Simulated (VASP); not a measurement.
# C25O in VASP: further runs

Runs on C25O. Level: PBE. Tasks: single point.

All numbers are computed with VASP 6.6.1; they aren't measurements. Logs are shortened: lines on timing, memory, paths and dates and some standing lists are left out, and cuts for length are marked.

## 1. The cell of the first run

The cell holds a slab with vacuum, 26 atoms: a = 5.051 Å, b = 5.051 Å, c = 24.368 Å, α = 90.00°, β = 90.00°, γ = 120.00°.

## 2. Single point, PBE

The input, INCAR:

```
PREC     = Accurate       # precision mode
ENCUT    = 520            # plane-wave cutoff, eV
EDIFF    = 1E-6           # SCF threshold, eV
ISMEAR   = 0              # smearing method
SIGMA    = 0.05           # smearing width, eV
LREAL    = Auto         
LASPH    = True           # aspherical terms in the spheres
NELM     = 60             # most SCF steps
ALGO     = Normal         # electronic algorithm
ISIF     = 2              # what is computed and relaxed
LWAVE    = False          # write WAVECAR
LCHARG   = False          # write CHGCAR
LDIPOL   = True         
IDIPOL   = 3            
DIPOL    = 0.5 0.5 0.303
GGA      = PE             # functional
NBANDS   = 72             # bands
```

The input, KPOINTS:

```
Automatic mesh
0
Gamma
  6 6 1
```

The input, POSCAR:

```
C25O
1.0
    5.0509324483      0.0000000000      0.0000000000
   -2.5254662241      4.3742358130      0.0000000000
    0.0000000000      0.0000000000     24.3675695640
C O
25 1
Direct
    0.1666666667      0.3333333333      0.1641526041
    0.1666666667      0.8333333333      0.1641526041
    0.6666666667      0.3333333333      0.1641526041
    0.6666666667      0.8333333333      0.1641526041
    0.0000000000      0.0000000000      0.1853081253
    0.0000000000      0.5000000000      0.1853081253
    0.5000000000      0.0000000000      0.1853081253
    0.5000000000      0.5000000000      0.1853081253
    0.0000000000      0.0000000000      0.2487746889
    0.0000000000      0.5000000000      0.2487746889
    0.5000000000      0.0000000000      0.2487746889
    0.5000000000      0.5000000000      0.2487746889
    0.3333333333      0.1666666667      0.2625971826
    0.3333333333      0.6666666667      0.2625971826
    0.8333333333      0.1666666667      0.2625971826
    0.8333333333      0.6666666667      0.2625971826
    0.3333333333      0.1666666667      0.4254554106
    0.3333333333      0.6666666667      0.4254554106
    0.8333333333      0.1666666667      0.4254554106
    0.8333333333      0.6666666667      0.4254554106
    0.1666666667      0.3333333333      0.4254658856
    0.1666666667      0.8333333333      0.4254658856
    0.6666666667      0.3333333333      0.4254658856
    0.6666666667      0.8333333333      0.4254658856
    0.6666666667      0.8333333333      0.4898957827
    0.6666666667      0.8333333333      0.5375000379
```

Potentials or basis: VASP PAW PBE potentials, release 64 (C, O).

On the command line:

```console
$ cat potpaw_PBE.64/C/POTCAR potpaw_PBE.64/O/POTCAR > POTCAR
$ mpirun -np 1 vasp_std > vasp.out
```

OUTCAR:

```text
PREC = Accurate
   ENCUT = 520
   EDIFF = 1E-6
   ISMEAR = 0
   LREAL = Auto
   LASPH = True
   NELM = 60
   ISIF = 2
   GGA = PE

 ion  position               nearest neighbor table
   1  0.167  0.333  0.164-   5 1.55   8 1.55   6 1.55
   2  0.167  0.833  0.164-   6 1.55   7 1.55   5 1.55
   3  0.667  0.333  0.164-   7 1.55   6 1.55   8 1.55
   4  0.667  0.833  0.164-   8 1.55   5 1.55   7 1.55
   5  0.000  0.000  0.185-   1 1.55   4 1.55   2 1.55   9 1.55
   6  0.000  0.500  0.185-   2 1.55   3 1.55   1 1.55  10 1.55
   7  0.500  0.000  0.185-   3 1.55   2 1.55   4 1.55  11 1.55
   8  0.500  0.500  0.185-   4 1.55   1 1.55   3 1.55  12 1.55
   9  0.000  0.000  0.249-  16 1.50  13 1.50  15 1.50   5 1.55
  10  0.000  0.500  0.249-  15 1.50  14 1.50  16 1.50   6 1.55
  11  0.500  0.000  0.249-  14 1.50  15 1.50  13 1.50   7 1.55
  12  0.500  0.500  0.249-  13 1.50  16 1.50  14 1.50   8 1.55
  13  0.333  0.167  0.263-  12 1.50   9 1.50  11 1.50
  14  0.333  0.667  0.263-  11 1.50  10 1.50  12 1.50
  15  0.833  0.167  0.263-  10 1.50  11 1.50   9 1.50
  16  0.833  0.667  0.263-   9 1.50  12 1.50  10 1.50
  17  0.333  0.167  0.425-  21 1.46  22 1.46  23 1.46
  18  0.333  0.667  0.425-  22 1.46  21 1.46  24 1.46
  19  0.833  0.167  0.425-  23 1.46  24 1.46  21 1.46
  20  0.833  0.667  0.425-  24 1.46  23 1.46  22 1.46
  21  0.167  0.333  0.425-  17 1.46  18 1.46  19 1.46
  22  0.167  0.833  0.425-  18 1.46  17 1.46  20 1.46
  23  0.667  0.333  0.425-  19 1.46  20 1.46  17 1.46
  24  0.667  0.833  0.425-  20 1.46  19 1.46  18 1.46  25 1.57
  25  0.667  0.833  0.490-  26 1.16  24 1.57
  26  0.667  0.833  0.538-  25 1.16

  LATTYP: Found a hexagonal cell.
 ALAT       =     5.0509324483
 C/A-ratio  =     4.8243705125

  Lattice vectors:

 A1 = (   5.0509324483,   0.0000000000,   0.0000000000)
 A2 = (  -2.5254662241,   4.3742358130,   0.0000000000)
 A3 = (   0.0000000000,   0.0000000000,  24.3675695640)

Analysis of symmetry for initial positions (statically):
=====================================================================
 Subroutine PRICEL returns:
 Original cell was already a primitive cell.

 Routine SETGRP: Setting up the symmetry group for a
 hexagonal supercell.

 Subroutine GETGRP returns: Found  6 space group operations
 (whereof  2 operations were pure point group operations)
 out of a pool of 24 trial point group operations.

The static configuration has the point symmetry C_1h.
 The point group associated with its full space group is C_3v.

Analysis of symmetry for dynamics (positions and initial velocities):
=====================================================================
 Subroutine PRICEL returns:
 Original cell was already a primitive cell.

 Routine SETGRP: Setting up the symmetry group for a
 hexagonal supercell.

 Subroutine GETGRP returns: Found  6 space group operations
 (whereof  2 operations were pure point group operations)
 out of a pool of 24 trial point group operations.

The dynamic configuration has the point symmetry C_1h.
 The point group associated with its full space group is C_3v.

 Subroutine INISYM returns: Found  6 space group operations
 (whereof  2 operations are pure point group operations),
 and found     1 'primitive' translations

----------------------------------------------------------------------------------------

                                     Primitive cell

  volume of cell :     538.3763

  direct lattice vectors                    reciprocal lattice vectors
     5.050932448  0.000000000  0.000000000     0.197983246  0.114305680  0.000000000
    -2.525466224  4.374235813  0.000000000     0.000000000  0.228611360  0.000000000
     0.000000000  0.000000000 24.367569564     0.000000000  0.000000000  0.041038151

  length of vectors
     5.050932448  5.050932448 24.367569564     0.228611360  0.228611360  0.041038151

  position of ions in fractional coordinates (direct lattice)
     0.166666667  0.333333333  0.164152604
     0.166666667  0.833333333  0.164152604
     0.666666667  0.333333333  0.164152604
     0.666666667  0.833333333  0.164152604
     0.000000000  0.000000000  0.185308125
     1.000000000  0.500000000  0.185308125
[... 18 lines left out ...]
     0.666666667  0.833333333  0.489895783
     0.666666667  0.833333333  0.537500038

  ion indices of the primitive-cell ions
   primitive index   ion index
                 1           1
                 2           2
                 3           3
                 4           4
                 5           5
                 6           6
[... 18 lines left out ...]
                25          25
                26          26

----------------------------------------------------------------------------------------

 KPOINTS: Automatic mesh

Automatic generation of k-mesh.
 Grid dimensions read from file:
 generate k-points for:    6    6    1

 Generating k-lattice:

  Cartesian coordinates                     Fractional coordinates (reciprocal lattice)
     0.032997208  0.019050947  0.000000000     0.166666667 -0.000000000  0.000000000
     0.000000000  0.038101893  0.000000000     0.000000000  0.166666667  0.000000000
     0.000000000  0.000000000  0.041038151     0.000000000  0.000000000  1.000000000

  Length of vectors
     0.038101893  0.038101893  0.041038151

  Shift w.r.t. Gamma in fractional coordinates (k-lattice)
     0.000000000  0.000000000  0.000000000

 Subroutine IBZKPT returns following result:
 ===========================================

 Found      7 irreducible k-points:

 Following reciprocal coordinates:
            Coordinates               Weight
  0.000000  0.000000  0.000000      1.000000
  0.166667  0.000000  0.000000      6.000000
  0.333333  0.000000  0.000000      6.000000
  0.500000 -0.000000  0.000000      3.000000
  0.166667  0.166667  0.000000      6.000000
  0.333333  0.166667  0.000000     12.000000
  0.333333  0.333333  0.000000      2.000000
   k-points           NKPTS =      7   k-points in BZ     NKDIM =      7   number of bands    NBANDS=     72
   number of dos      NEDOS =    301   number of ions     NIONS =     26
   total plane-waves  NPLWV = 307200
   dimension x,y,z NGX =    40 NGY =   40 NGZ =  192
   dimension x,y,z NGXF=    80 NGYF=   80 NGZF=  384
   ions per type =              25   1
   NGX,Y,Z   is equivalent  to a cutoff of  13.17, 13.17, 13.10 a.u.
   NGXF,Y,Z  is equivalent  to a cutoff of  26.33, 26.33, 26.20 a.u.
 SYSTEM =  unknown system
   PREC   = accura    normal or accurate (medium, high low for compatibility)
   ISTART =      0    job   : 0-new  1-cont  2-samecut
   ICHARG =      2    charge: 1-file 2-atom 10-const
   ISPIN  =      1    spin polarized calculation?
   LNONCOLLINEAR =      F non collinear calculations
   LSORBIT =      F    spin-orbit coupling
   LASPH  =      T    aspherical Exc in radial PAW
   ENCUT  =  520.0 eV  38.22 Ry    6.18 a.u.   9.39  9.39 45.31*2*pi/ulx,y,z
   NELM   =     60;   NELMIN=  2; NELMDL= -5     # of ELM steps
   EDIFF  = 0.1E-05   stopping-criterion for ELM
   LREAL  =      T    real-space projection
   EDIFFG = 0.1E-04   stopping-criterion for IOM
   NSW    =      0    number of steps for IOM
   IBRION =     -1    ionic relax: 0-MD 1-quasi-New 2-CG
   NFREE  =      0    steps in history (QN), initial steepest desc. (CG)
   ISIF   =      2    stress and relaxation
   ISYM   =      2    0-nonsym 1-usesym 2-fastsym
   POTIM  = 0.5000    time-step for ionic-motion
   TEBEG  =    0.0;   TEEND  =   0.0 temperature during run
   PSTRESS=    0.0 pullay stress
   NELECT =     106.0000    total number of electrons
   NUPDOWN=      -1.0000    fix difference up-down
   EMIN   =  10.00;   EMAX   =-10.00  energy-range for DOS
   EFERMI =   0.00;   METHOD = LEGACY
   ISMEAR =     0;   SIGMA  =   0.05  broadening in eV -4-tet -1-fermi 0-gaus
   EFERMI_NEDOS =   21; number of points for ismear=-14 and -15
   IALGO  =     38    algorithm
   IMIX   =      4    mixing-type and parameters
     AMIX     =   0.40;   BMIX     =  1.00
     AMIX_MAG =   1.60;   BMIX_MAG =  1.00
  volume/ion in A,a.u.               =      20.71       139.74
  Fermi-wavevector in a.u.,A,eV,Ry     =   0.952390  1.799756 12.341118  0.907047
  Thomas-Fermi vector in A             =   2.080948
   LORBIT       =      0    0 simple, 1 ext, 2 COOP (PROOUT), +10 PAW based schemes
   GGA     = PE    functional components
   LHFCALC =     F    Hartree Fock is set to
   AEXX    =    0.0000 exact exchange contribution
   IVDW    =     0    specifies the selected vdW correction
   LEPSILON=     F    determine dielectric tensor
   LRPA    =     F    only Hartree local field effects (RPA)
 non-spin polarized calculation
 Gauss-broadening in eV      SIGMA  =   0.05
  energy-cutoff  :      520.00
  volume of cell :      538.38
 maximum number of plane-waves:     14552
 NGX is ok and might be reduce to    40

 dipolmoment           0.000000      0.000000      0.008324 electrons x Angstroem

 number of electron     105.9999998 magnetization

 dipolmoment           0.000000      0.000000     -0.187772 electrons x Angstroem

 Free energy of the ion-electron system (eV)
  ---------------------------------------------------
  ext. energy  EPLUGINS =         0.00000000
  ---------------------------------------------------
  free energy    TOTEN  =      -216.59291168 eV

  energy without entropy =     -216.58790162  energy(sigma->0) =     -216.59040665

 E-fermi :  -0.9499     XC(G=0):  -4.8453

 val. band max:       -0.9861576590   @ k =   0.3333   0.3333   0.0000
 cond. band min:      -0.9463181449   @ k =   0.0000   0.0000   0.0000
 fundamental gap:      0.0398395142
 Fermi energy:        -0.9499326052

 k-point     1 :       0.0000    0.0000    0.0000
  band No.  band energies     occupation
      1     -25.9616      2.00000
      2     -21.9696      2.00000
      3     -21.1260      2.00000
      4     -18.0782      2.00000
      5     -17.0468      2.00000
      6     -16.8884      2.00000
[... 465 lines left out ...]
     64       4.8908      0.00000
     65       4.9512      0.00000
 [bands above 65 left out]

------------------------ aborting loop because EDIFF is reached ----------------------------------------

 vacuum level on the upper side and lower side of the slab       (xc-potential included)        -0.870         0.636

  FORCE on cell =-STRESS in cart. coord.  units (eV):
  Direction    XX          YY          ZZ          XY          YZ          ZX
  --------------------------------------------------------------------------------------
  -------------------------------------------------------------------------------------
  Total      -15.8915919    -15.8915919     20.3845072     -0.0000000      0.0000000     -0.0000000
  in kB      -47.2924725    -47.2924725     60.6631324     -0.0000000      0.0000000     -0.0000000
  external PRESSURE =     -11.3072709 kB  Pullay stress =       0.0000000 kB

 VOLUME and BASIS-vectors are now :
 -----------------------------------------------------------------------------
  energy-cutoff  :      520.00
  volume of cell :      538.38
      direct lattice vectors                 reciprocal lattice vectors
     5.050932448  0.000000000  0.000000000     0.197983246  0.114305680  0.000000000
    -2.525466224  4.374235813  0.000000000     0.000000000  0.228611360  0.000000000
     0.000000000  0.000000000 24.367569564     0.000000000  0.000000000  0.041038151

 POSITION                                       TOTAL-FORCE (eV/Angst)
 -----------------------------------------------------------------------------------
      0.00000      1.45808      4.00000        -0.010123      0.005845      3.573567
     -1.26273      3.64520      4.00000        -0.000000     -0.011689      3.573567
      2.52547      1.45808      4.00000         0.010123      0.005845      3.573567
      1.26273      3.64520      4.00000         0.000000     -0.000000      3.590314
      0.00000      0.00000      4.51551         0.005010      0.002893     -7.763395
     -1.26273      2.18712      4.51551         0.000000     -0.000000     -7.792407
[... 18 lines left out ...]
      1.26273      3.64520     11.93757         0.000000     -0.000000     -0.798452
      1.26273      3.64520     13.09757         0.000000     -0.000000      1.248292
 -----------------------------------------------------------------------------------
    total drift:                                0.000001     -0.000001      0.042668

  FREE ENERGIE OF THE ION-ELECTRON SYSTEM (eV)
  ---------------------------------------------------
  free  energy   TOTEN  =      -216.5929116822 eV

  energy  without entropy=     -216.5879016155  energy(sigma->0) =     -216.59040665

 vacuum level on the upper side and lower side of the slab         3.365         4.906
```

Wall time 13 min (1 thread of Intel Xeon Platinum 8488C (Sapphire Rapids), shared host); peak memory 0.68 GiB.

What came out:

* Free energy: -216.5929 eV
* Largest force: 7.792 eV/Å
* Band gap on the k mesh: zero (bands 53 and 54 overlap by 0.07 eV)

Forces in eV/Å, atoms in the order of the input:
```
C   -0.010  0.006  3.574
C    0.000 -0.012  3.574
C    0.010  0.006  3.574
C    0.000  0.000  3.590
C    0.005  0.003 -7.763
C    0.000  0.000 -7.792
C   -0.005  0.003 -7.763
C    0.000 -0.006 -7.763
C    0.010  0.006  4.133
C    0.000  0.000  4.175
C   -0.010  0.006  4.133
C    0.000 -0.012  4.133
C    0.000  0.000  0.048
C   -0.014 -0.008  0.068
C    0.000  0.016  0.068
C    0.014 -0.008  0.068
C    0.000  0.000  0.121
C   -2.849 -1.645 -1.230
C    0.000  3.290 -1.230
C    2.849 -1.645 -1.230
C    0.016 -0.009 -0.205
C    0.000  0.019 -0.205
C   -0.016 -0.009 -0.205
C    0.000  0.000  3.682
C    0.000  0.000 -0.798
O    0.000  0.000  1.248
```

Levels at points of the mesh, in eV from the Fermi level:
| k point | band 49 | band 50 | band 51 | band 52 | band 53 | band 54 | band 55 | band 56 | band 57 | band 58 |
| --- | --- | --- | --- | --- | --- | --- | --- | --- | --- | --- |
| (0.00, 0.00, 0.00) | -1.38 | -1.38 | -0.92 | -0.92 | -0.19 | 0.00 | 0.00 | 0.88 | 0.88 | 0.89 |
| (0.50, 0.00, 0.00) | -1.29 | -1.28 | -0.11 | -0.05 | 0.03 | 0.10 | 0.15 | 1.06 | 1.28 | 1.31 |

(Part 1 of 2 ends here.)

The gap in the log of VASP goes by the Fermi energy; the results here count the filled bands.